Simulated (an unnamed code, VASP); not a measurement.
**One calculation of Cr, two programs**

Contents of INCAR:

```
ALGO     = Normal         # electronic algorithm
EDIFF    = 1E-6           # SCF threshold, eV
ENCUT    = 520            # plane-wave cutoff, eV
GGA      = RE             # functional
ISIF     = 2              # what is computed and relaxed
ISMEAR   = -1             # smearing method
ISPIN    = 2              # spin polarisation
LASPH    = T              # aspherical terms in the spheres
LCHARG   = T              # write CHGCAR
LELF     = T              # ELF
LMAXMIX  = 4              # l up to which the mixer works
LORBIT   = 11             # projections on sites
LREAL    = F              # projectors in reciprocal space
LVHAR    = T            
LWAVE    = F              # write WAVECAR
MAGMOM   = 0 0.063 0.063  # initial moments
NBANDS   = 29             # bands
NELM     = 150            # most SCF steps
PREC     = Accurate       # precision mode
SIGMA    = 0.05           # smearing width, eV
```

Contents of KPOINTS:

```
k-points
0
Gamma
  10 10 15
```

The input POSCAR:

```
Cr
1.0
    4.3651933983      0.0000000000      0.0000000000
   -2.1825966991      3.7803683753      0.0000000000
    0.0000000000      0.0000000000      2.3598560658
Cr
3
Direct
    0.0000000000      1.0000000000      0.0000000000
    0.3333333333      0.6666666667      0.5000000000
    0.6666666667      0.3333333333      0.5000000000
```

Input for the unnamed code:

```yaml
crystal:
  lattice:
    - [4.3651933983, 0.0, 0.0]
    - [-2.1825966991, 3.7803683753, 0.0]
    - [0.0, 0.0, 2.3598560658]
  atoms:
    - { symbol: Cr, position: [0.0, 1.0, 0.0], spin: 0.0 }
    - { symbol: Cr, position: [0.3333333333, 0.6666666667, 0.5], spin: 0.063 }
    - { symbol: Cr, position: [0.6666666667, 0.3333333333, 0.5], spin: 0.063 }
hamiltonian:
  xc: revpbe
  pseudopotentials:
    kind: paw
    paw:
      Cr: "pseudopotentials/Cr.paw"
basis:
  ecutwfc: 420
  fft_grid_basis: typed
kpoints:
  mp_grid: { grid: [10, 10, 15], shift: [0, 0, 0] }
magnetization:
  spin_polarized: true
scf:
  occupations: { method: fermi_dirac, width: 0.05 }
  lower_state_search: "off"
output:
  stress: true
  write_density: true
  write_potential: true
  elf: true
  volumetric_format: npy
```

Alike in both runs: task single point; functional revPBE; k mesh 10 × 10 × 15; occupations fermi-dirac, width 0.05 eV; collinear spin.

|  | VASP | unnamed code |
| --- | --- | --- |
| version | VASP 6.6.1 | unnamed code |
| potentials or method | VASP PAW PBE potentials, release 64 (Cr_pv) | plane waves (420 eV) with PAW, scalar-relativistic |
| plane-wave cutoff (eV) | 520 | 420 |
| valence electrons in the cell | 36 | 42 |

|  | VASP | unnamed code | unnamed code less VASP |
| --- | --- | --- | --- |
| pressure (GPa) | -14.9 | -14.5 | +0.41 |
| traceless stress, the component that is largest in VASP (GPa) | -0.36 | -0.31 | +0.050 |
| net moment per atom (μB) | 0.00 | 0.13 | +0.126 |
| size of the moment on the site where the two differ most (μB) | 0.01 | 0.23 | +0.220 |

The net moments are unlike, so the other rows may belong to different states. VASP's potentials were made for PBE, not for revPBE. Site moments also hang on the region over which each program counts them. VASP's potentials hold 36 valence electrons a cell and the unnamed code's 42, so a difference there can come from the potentials and not from the codes. The unnamed code's warnings: spin hold released.
